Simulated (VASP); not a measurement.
# NaI: single point with PBEsol

NaI:

```
Na I
1.0
     0.00000    6.45926    6.45926
     6.45926    0.00000    6.45926
     6.45926    6.45926    0.00000
Na I
8 8
Direct
  0.99516 0.99021 0.00885
  0.97770 0.98614 0.51556
  0.01942 0.49723 0.97503
  0.98074 0.48262 0.51949
  0.50920 0.98601 0.00463
  0.52408 0.96438 0.52087
  0.49086 0.53074 0.99296
  0.53270 0.47761 0.50989
  0.25223 0.24247 0.25930
  0.25160 0.24404 0.75593
  0.24833 0.74592 0.25162
  0.25131 0.75383 0.73748
  0.74819 0.25713 0.24920
  0.74742 0.26202 0.74801
  0.75089 0.76139 0.24501
  0.74622 0.75420 0.74616
```

```yaml
Program: VASP 6.6.1
Task: single point
Functional: PBEsol
Potentials_or_basis: VASP PAW PBE potentials, release 64 (Na_pv, I)
Cutoff: 520 eV
k_mesh: 2 × 2 × 2
Occupations: fermi-dirac, width 0.112 eV
Spin: no spin polarisation
```

```json
{
 "Pressure": "0.0 GPa",
 "Largest force": "0.656 eV/Å",
 "Band gap on the k mesh": "3.30 eV"
}
```

Forces in eV/Å, atoms in the order of the input:
```
Na   0.033  0.035  0.191
Na  -0.064 -0.019  0.450
Na   0.154  0.203 -0.115
Na  -0.192  0.063  0.438
Na   0.240 -0.112 -0.051
Na   0.134 -0.631  0.120
Na  -0.089  0.104 -0.324
Na   0.036 -0.459 -0.072
I   -0.018 -0.071  0.024
I   -0.134  0.001  0.009
I    0.105  0.047 -0.032
I    0.037  0.038 -0.064
I   -0.078 -0.007  0.001
I    0.011  0.317 -0.348
I   -0.170  0.082 -0.141
I   -0.005  0.408 -0.088
```

Stress tensor (GPa, compression positive):
```
-0.20  0.04  0.01
 0.04  0.10  0.04
 0.01  0.04  0.06
```

Levels at points of the mesh, in eV from the valence-band top:
| k point | band 52 | band 53 | band 54 | band 55 | band 56 | band 57 | band 58 | band 59 | band 60 | band 61 |
| --- | --- | --- | --- | --- | --- | --- | --- | --- | --- | --- |
| (0.00, 0.00, 0.00) | -0.40 | -0.36 | -0.09 | -0.04 | 0.00 | 3.30 | 4.24 | 4.25 | 4.26 | 4.60 |
| (0.50, 0.00, 0.00) | -0.51 | -0.49 | -0.43 | -0.12 | -0.09 | 4.46 | 4.72 | 5.02 | 5.07 | 5.15 |
| (0.00, 0.50, 0.00) | -0.55 | -0.44 | -0.37 | -0.16 | -0.09 | 4.49 | 4.68 | 5.07 | 5.10 | 5.17 |
| (0.00, 0.00, 0.50) | -0.51 | -0.50 | -0.43 | -0.13 | -0.07 | 4.45 | 4.72 | 5.03 | 5.08 | 5.13 |
| (0.50, 0.50, 0.50) | -0.67 | -0.31 | -0.26 | -0.22 | -0.18 | 4.56 | 4.58 | 5.13 | 5.15 | 5.20 |
| (0.50, 0.50, 0.00) | -0.62 | -0.47 | -0.38 | -0.30 | -0.22 | 4.98 | 5.00 | 5.58 | 5.59 | 5.68 |
| (0.00, 0.50, 0.50) | -0.63 | -0.46 | -0.36 | -0.27 | -0.18 | 4.98 | 5.01 | 5.58 | 5.60 | 5.62 |
| (0.50, 0.00, 0.50) | -0.59 | -0.47 | -0.40 | -0.33 | -0.19 | 4.97 | 5.01 | 5.58 | 5.59 | 5.64 |

Wall time 6 min on 1 thread of AMD EPYC 9R45 96-Core Processor (Zen 5) (shared host), peak memory 0.71 GiB.

Caveat: the k points lie up to 0.42 Å⁻¹ apart; the atoms stand as in a frame of molecular dynamics; the PAW data sets were made with another functional, which shifts forces and pressure a little; spin-orbit coupling is left out, which moves the levels of the heavy elements. PBEsol gaps usually lie below the measured ones, often by a third to a half.
